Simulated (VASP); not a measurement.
Runs of VASP 6.6.1 on PaCuGe. The structure is that of space group P-6m2 (No. 187), or close to it. The cells are those of the table. 

```tsv
task	cell	k mesh	cutoff (eV)	gap on the mesh (eV)	pressure (GPa)	moment (μB)
single point	a = 4.108, b = 4.108, c = 3.942 Å, angles 90.0, 90.0, 120.0°, 3 atoms	6 × 6 × 4	520	none	(a)	0.00
relaxation of shape and atoms at fixed volume	relaxed from a = 4.098, b = 4.098, c = 3.961 Å, angles 90.0, 90.0, 120.0°, 3 atoms	6 × 6 × 4	600	none	-4.7	0.00
single point	a = 4.075, b = 4.075, c = 3.853 Å, angles 90.0, 90.0, 120.0°, 3 atoms	10 × 10 × 8	520	none	-0.1	0.00
single point	a = 4.021, b = 4.021, c = 4.330 Å, angles 90.0, 90.0, 120.0°, 3 atoms	6 × 6 × 4	520	none	-8.7	0.00
```

Alike in all rows: level PBEsol; potentials or basis VASP PAW PBE potentials, release 64 (Pa, Cu, Ge_d); spin collinear; smearing gaussian 0.05 eV.

Problem. Estimate the missing entries.

Solution. (a) -4.8.

Caveats: some runs use coarse meshes; the PAW data sets were made with another functional, which shifts forces and pressure a little; spin-orbit coupling is left out, which moves the levels of the heavy elements.

A k mesh can miss the band edges, and the runs leave out spin-orbit coupling on Ge, Pa.

A gap of «none» marks levels without a gap at the run's occupations.

Wall time of the runs with 3 atoms in the input: PBEsol single point (3 runs), 92 s to 8.3 min each; PBEsol cell relaxation, 2.2 min. They ran on one MPI rank of AMD EPYC 7R13 (Zen 3) or Intel Xeon Platinum 8488C (Sapphire Rapids). Launch command: `mpirun -np 1 vasp_std > vasp.out`. The times give a sense of scale, and aren't a controlled comparison. The hosts were shared, so the times are rough.
